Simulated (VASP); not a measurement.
# Re (Pm-3m) in VASP: single point with PBE

Aim: the single point of Re with PBE.

Everything below comes from runs of VASP 6.6.1. Logs are shortened: lines on timing, memory, paths and dates and some standing lists are left out, and cuts for length are marked.

## (1) The cell of the first run

Symmetry: Pm-3m, No. 221, cubic system. Conventional cell: a = 2.580 Å, b = 2.580 Å, c = 2.580 Å, α = 90.00°, β = 90.00°, γ = 90.00°. Within 3.4 Å of Re (site symmetry m-3m) lie 6 Re at 2.58 Å.

This isn't the form of Re at room conditions, which is hcp.

## (2) Single point, PBE, non-collinear spin, zero start, spin-orbit coupling

INCAR reads:

```
PREC = Accurate
ENCUT = 600
EDIFF = 1E-6
ISMEAR = -1
SIGMA = 0.1
LREAL = False
LASPH = True
NELM = 200
ALGO = Normal
ISIF = 2
LWAVE = False
LCHARG = True
MAGMOM = 0 0 0
LORBIT = 11
LSORBIT = True
GGA_COMPAT = False
LORBMOM = True
LMAXMIX = 4
GGA = PE
LVHAR = True
NBANDS = 18
```

KPOINTS reads:

```
regular mesh
0
Gamma
  12 12 12
```

POSCAR reads:

```
Re
1.0
    2.5804935598      0.0000000000      0.0000000000
    0.0000000000      2.5804935598      0.0000000000
    0.0000000000      0.0000000000      2.5804935598
Re
1
Direct
    0.0000000000      0.0000000000      0.0000000000
```

Potentials or basis: VASP PAW PBE potentials, release 64 (Re).

The run is started by

```console
$ cat potpaw_PBE.64/Re/POTCAR > POTCAR
$ mpirun -np 1 vasp_ncl > vasp.out
```

OUTCAR:

```text
PREC = Accurate
   ENCUT = 600
   EDIFF = 1E-6
   ISMEAR = -1
   LREAL = False
   LASPH = True
   NELM = 200
   ISIF = 2
   LORBIT = 11
   LSORBIT = True
   GGA = PE

 ion  position               nearest neighbor table
   1  0.000  0.000  0.000-

  LATTYP: Found a simple cubic cell.
 ALAT       =     2.5804935598

  Lattice vectors:

 A1 = (   2.5804935598,   0.0000000000,   0.0000000000)
 A2 = (   0.0000000000,   2.5804935598,   0.0000000000)
 A3 = (   0.0000000000,   0.0000000000,   2.5804935598)

Analysis of symmetry for initial positions (statically):
=====================================================================
 Subroutine PRICEL returns:
 Original cell was already a primitive cell.

 Routine SETGRP: Setting up the symmetry group for a
 simple cubic supercell.

 Subroutine GETGRP returns: Found 48 space group operations
 (whereof 48 operations were pure point group operations)
 out of a pool of 48 trial point group operations.

The static configuration has the point symmetry O_h .

Analysis of symmetry for dynamics (positions and initial velocities):
=====================================================================
 Subroutine PRICEL returns:
 Original cell was already a primitive cell.

 Routine SETGRP: Setting up the symmetry group for a
 simple cubic supercell.

 Subroutine GETGRP returns: Found 48 space group operations
 (whereof 48 operations were pure point group operations)
 out of a pool of 48 trial point group operations.

The dynamic configuration has the point symmetry O_h .

Analysis of structural, dynamic, and magnetic symmetry:
=====================================================================
 Subroutine PRICEL returns:
 Original cell was already a primitive cell.

 Routine SETGRP: Setting up the symmetry group for a
 simple cubic supercell.

 Subroutine GETGRP returns: Found 48 space group operations
 (whereof 48 operations were pure point group operations)
 out of a pool of 48 trial point group operations.

The overall configuration has the point symmetry O_h .

 Subroutine INISYM returns: Found 48 space group operations
 (whereof 48 operations are pure point group operations),
 and found     1 'primitive' translations

----------------------------------------------------------------------------------------

                                     Primitive cell

  volume of cell :      17.1834

  direct lattice vectors                    reciprocal lattice vectors
     2.580493560  0.000000000  0.000000000     0.387522765  0.000000000  0.000000000
     0.000000000  2.580493560  0.000000000     0.000000000  0.387522765  0.000000000
     0.000000000  0.000000000  2.580493560     0.000000000  0.000000000  0.387522765

  length of vectors
     2.580493560  2.580493560  2.580493560     0.387522765  0.387522765  0.387522765

  position of ions in fractional coordinates (direct lattice)
     0.000000000  0.000000000  0.000000000

  ion indices of the primitive-cell ions
   primitive index   ion index
                 1           1

----------------------------------------------------------------------------------------

 KPOINTS: regular mesh

Automatic generation of k-mesh.
 Grid dimensions read from file:
 generate k-points for:   12   12   12

 Generating k-lattice:

  Cartesian coordinates                     Fractional coordinates (reciprocal lattice)
     0.032293564  0.000000000  0.000000000     0.083333333  0.000000000  0.000000000
     0.000000000  0.032293564  0.000000000     0.000000000  0.083333333  0.000000000
     0.000000000  0.000000000  0.032293564     0.000000000  0.000000000  0.083333333

  Length of vectors
     0.032293564  0.032293564  0.032293564

  Shift w.r.t. Gamma in fractional coordinates (k-lattice)
     0.000000000  0.000000000  0.000000000

 Subroutine IBZKPT returns following result:
 ===========================================

 Found     84 irreducible k-points:

[... 45 lines left out ...]
   EDIFF  = 0.1E-05   stopping-criterion for ELM
   LREAL  =      F    real-space projection
   EDIFFG = 0.1E-04   stopping-criterion for IOM
   NSW    =      0    number of steps for IOM
   IBRION =     -1    ionic relax: 0-MD 1-quasi-New 2-CG
   NFREE  =      0    steps in history (QN), initial steepest desc. (CG)
   ISIF   =      2    stress and relaxation
   ISYM   =      2    0-nonsym 1-usesym 2-fastsym
   POTIM  = 0.5000    time-step for ionic-motion
   TEBEG  =    0.0;   TEEND  =   0.0 temperature during run
   PSTRESS=    0.0 pullay stress
   NELECT =       7.0000    total number of electrons
   NUPDOWN=      -1.0000    fix difference up-down
   EMIN   =  10.00;   EMAX   =-10.00  energy-range for DOS
   EFERMI =   0.00;   METHOD = LEGACY
   ISMEAR =    -1;   SIGMA  =   0.10  broadening in eV -4-tet -1-fermi 0-gaus
   EFERMI_NEDOS =   21; number of points for ismear=-14 and -15
   IALGO  =     38    algorithm
   IMIX   =      4    mixing-type and parameters
     AMIX     =   0.40;   BMIX     =  1.00
     AMIX_MAG =   1.60;   BMIX_MAG =  1.00
  volume/ion in A,a.u.               =      17.18       115.96
  Fermi-wavevector in a.u.,A,eV,Ry     =   1.213588  2.293349 20.038615  1.472797
  Thomas-Fermi vector in A             =   2.349036
   LORBIT       =     11    0 simple, 1 ext, 2 COOP (PROOUT), +10 PAW based schemes
   GGA     = PE    functional components
   LHFCALC =     F    Hartree Fock is set to
   AEXX    =    0.0000 exact exchange contribution
   IVDW    =     0    specifies the selected vdW correction
   LEPSILON=     F    determine dielectric tensor
   LRPA    =     F    only Hartree local field effects (RPA)
  energy-cutoff  :      600.00
  volume of cell :       17.18
 maximum number of plane-waves:      1184
 NGX is ok and might be reduce to    24

 number of electron       7.0000000 magnetization       0.0000000      0.0000000      0.0000000

 number of electron       7.0000001 magnetization      -0.0000000     -0.0000000     -0.0000000

 number of electron       7.0000001 magnetization      -0.0000000      0.0000000      0.0000000

 number of electron       7.0000001 magnetization       0.0000000     -0.0000000     -0.0000000

 Free energy of the ion-electron system (eV)
  ---------------------------------------------------
  ext. energy  EPLUGINS =         0.00000000
  ---------------------------------------------------
  free energy    TOTEN  =       -11.39895976 eV

  energy without entropy =      -11.36291030  energy(sigma->0) =      -11.38093503

 E-fermi :   6.6107     XC(G=0): -12.7265

 val. band max:        6.5990534203   @ k =   0.2500   0.2500   0.2500
 cond. band min:       6.6632040277   @ k =   0.5000   0.1667   0.0000
 fundamental gap:      0.0641506074
 Fermi energy:         6.6107207476

 k-point     1 :       0.0000    0.0000    0.0000
  band No.  band energies     occupation
      1      -2.5520      1.00000
      2      -2.5520      1.00000
      3       1.2933      1.00000
      4       1.2933      1.00000
      5       1.2933      1.00000
      6       1.2933      1.00000
[... 481 lines left out ...]
      5       6.9854      0.02305
      6       6.9854      0.02305
[... 10 lines left out ...]
     17      23.5495      0.00000
     18      23.5495      0.00000

 [... further k-points ...]

------------------------ aborting loop because EDIFF is reached ----------------------------------------

  FORCE on cell =-STRESS in cart. coord.  units (eV):
  Direction    XX          YY          ZZ          XY          YZ          ZX
  --------------------------------------------------------------------------------------
  -------------------------------------------------------------------------------------
  Total       -0.0153367     -0.0153367     -0.0153367      0.0000000     -0.0000000      0.0000000
  in kB       -1.4299904     -1.4299904     -1.4299904      0.0000000     -0.0000000      0.0000000
  external PRESSURE =      -1.4299904 kB  Pullay stress =       0.0000000 kB

 VOLUME and BASIS-vectors are now :
 -----------------------------------------------------------------------------
  energy-cutoff  :      600.00
  volume of cell :       17.18
      direct lattice vectors                 reciprocal lattice vectors
     2.580493560  0.000000000  0.000000000     0.387522765  0.000000000  0.000000000
     0.000000000  2.580493560  0.000000000     0.000000000  0.387522765  0.000000000
     0.000000000  0.000000000  2.580493560     0.000000000  0.000000000  0.387522765

 POSITION                                       TOTAL-FORCE (eV/Angst)
 -----------------------------------------------------------------------------------
      0.00000      0.00000      0.00000         0.000000      0.000000      0.000000
 -----------------------------------------------------------------------------------
    total drift:                                0.000000      0.000000      0.000000

  FREE ENERGIE OF THE ION-ELECTRON SYSTEM (eV)
  ---------------------------------------------------
  free  energy   TOTEN  =       -11.3989597630 eV

  energy  without entropy=      -11.3629103050  energy(sigma->0) =      -11.38093503

 orbital moment (x)

 # of ion     p       d       tot
 ----------------------------------------
  1         0.000  -0.000  -0.000
 ----------------------------------------
            0.000  -0.000  -0.000

 orbital moment (y)

 # of ion     p       d       tot
 ----------------------------------------
  1         0.000  -0.000  -0.000
 ----------------------------------------
            0.000  -0.000  -0.000

 orbital moment (z)

 # of ion     p       d       tot
 ----------------------------------------
  1        -0.000   0.000  -0.000
 ----------------------------------------
           -0.000   0.000  -0.000

 Spin-Orbit-Coupling matrix elements

 Ion:    1  E_soc:     -0.6635598
 l=   1
     0.0000000    -0.0368012    -0.0368012
    -0.0368012     0.0000000    -0.0368012
    -0.0368012    -0.0368012     0.0000000
 l=   2
     0.0000000    -0.0124898     0.0000000    -0.0124898    -0.0613023
    -0.0124898     0.0000000    -0.0459767    -0.0124898    -0.0153256
     0.0000000    -0.0459767     0.0000000    -0.0459767     0.0000000
    -0.0124898    -0.0124898    -0.0459767     0.0000000    -0.0153256
    -0.0613023    -0.0153256     0.0000000    -0.0153256     0.0000000
 l=   3
     0.0000000     0.0000000     0.0000000     0.0000000     0.0000000     0.0000000     0.0000000
     0.0000000     0.0000000     0.0000000     0.0000000     0.0000000     0.0000000     0.0000000
     0.0000000     0.0000000     0.0000000     0.0000000     0.0000000     0.0000000     0.0000000
     0.0000000     0.0000000     0.0000000     0.0000000     0.0000000     0.0000000     0.0000000
     0.0000000     0.0000000     0.0000000     0.0000000     0.0000000     0.0000000     0.0000000
     0.0000000     0.0000000     0.0000000     0.0000000     0.0000000     0.0000000     0.0000000
     0.0000000     0.0000000     0.0000000     0.0000000     0.0000000     0.0000000     0.0000000

 total charge

# of ion       s       p       d       tot
------------------------------------------
    1        0.656   0.511   4.876   6.042

 magnetization (x)

# of ion       s       p       d       tot
------------------------------------------
    1       -0.000   0.000   0.000   0.000

 magnetization (y)

# of ion       s       p       d       tot
------------------------------------------
    1       -0.000   0.000  -0.000  -0.000

 magnetization (z)

# of ion       s       p       d       tot
------------------------------------------
    1       -0.000  -0.000   0.000  -0.000
```

Wall time 60 s (1 thread of Intel Xeon Platinum 8259CL at 2.50GHz (Skylake/Cascade Lake), shared host); peak memory 0.22 GiB.

What came out:

| Property | Result |
| --- | --- |
| Free energy | -11.3990 eV |
| Pressure | -0.1 GPa |
| Net moment | 0.00 μB per cell |
| Valence electrons inside the program's atomic spheres | Re 6.04 |

Moments on the atoms (μB; x, y, z):
```
Re  0.00 0.00 0.00
```
